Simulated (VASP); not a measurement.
Input of a VASP 6.6.1 run:

INCAR

```
ALGO = Normal ; EDIFF = 1E-6
ENCUT = 500 ; GGA = CA
GGA_COMPAT = F ; ISIF = 2
ISMEAR = -1 ; LASPH = T
LCHARG = F ; LREAL = F
LWAVE = F ; NBANDS = 11
NELM = 120 ; PREC = Accurate
SIGMA = 0.05
```

Contents of KPOINTS:

```
k-points
0
Gamma
  8 8 8
```

File POSCAR:

```
AlP
1.0
    0.0000000000      2.6698619393      2.6698619393
    2.6698619393      0.0000000000      2.6698619393
    2.6698619393      2.6698619393      0.0000000000
P Al
1 1
Direct
    0.7500000000      0.7500000000      0.7500000000
    0.0000000000      0.0000000000      0.0000000000
```

Potentials or basis: VASP PAW LDA potentials, release 64 (P, Al).

The run is started by

```console
$ cat potpaw_LDA.64/P/POTCAR potpaw_LDA.64/Al/POTCAR > POTCAR
$ mpirun -np 1 vasp_std > vasp.out
```

(1) What does it give for the pressure?

(2) Estimate the band gap on the k mesh.

Answers

(1) 5.3 GPa.

(2) 1.31 eV, indirect (least direct gap 3.57 eV).

The LDA single point behind this (2 atoms in its input) needed 7.5 s (wall time) on one MPI rank of Intel Xeon Platinum 8375C (Ice Lake). The host was shared with other jobs, which can slow a run.
